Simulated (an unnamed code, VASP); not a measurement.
## Hf4C: VASP beside the unnamed code

```xyz
5
Lattice="6.0217 0.0000 0.0000 -3.0108 5.2149 0.0000 0.0000 0.0000 4.0986" Properties=species:S:1:pos:R:3 pbc="T T T"
Hf    3.0108    0.0000    0.0000
Hf   -1.5054    2.6075    0.0000
Hf    1.5054    2.6075    0.0000
Hf    0.0000    0.0000    0.0000
C     0.0000    0.0000    2.0493
```

Alike in both runs: functional PBE; k mesh 6 × 6 × 4; occupations gaussian, width 0.1 eV; no spin polarisation.

The unnamed code relaxed the structure, and its values are those at the end. VASP's run is a single point on that final structure, the one shown.

```csv
,VASP,unnamed code
version,VASP 6.6.1,unnamed code
potentials or method,"VASP PAW PBE potentials, release 64 (Hf_pv, C)","scalar-relativistic, plane waves, PAW"
plane-wave cutoff (eV),520,420
valence electrons in the cell,44,108
```

|  | VASP | unnamed code | unnamed code less VASP |
| --- | --- | --- | --- |
| gap on the k mesh at the Fermi level (eV) | none | none | - |
| pressure (GPa) | -0.1 | -0.1 | +0.06 |

A gap of «none» marks a metal or a gap that the smearing closes. VASP's potentials hold 44 valence electrons a cell and the unnamed code's 108, so a difference there can come from the potentials and not from the codes.

The k mesh is coarse, so the values compare programs but aren't converged. Spin-orbit coupling is off throughout.

Run times:

|  | VASP | unnamed code |
| --- | --- | --- |
| wall time | not given | 6.0 min |
| run on | 1 core | 1 thread |
| processor | Intel Xeon 6975P-C (Granite Rapids) | Intel Xeon at 2.5 GHz (Skylake/Cascade Lake) |
| launch command | `mpirun -np 1 vasp_std > vasp.out` | `dft run input.yaml --threads 1 --pin off --max-ram 2560MiB --backend cpu --events-out ev --progress --plain --runs-dir out` |

Each run was timed once on a shared host, so it is rough. The unnamed code's time covers its whole relaxation, of 11 steps. The unnamed code was a development build. These times show the scale of the cost.
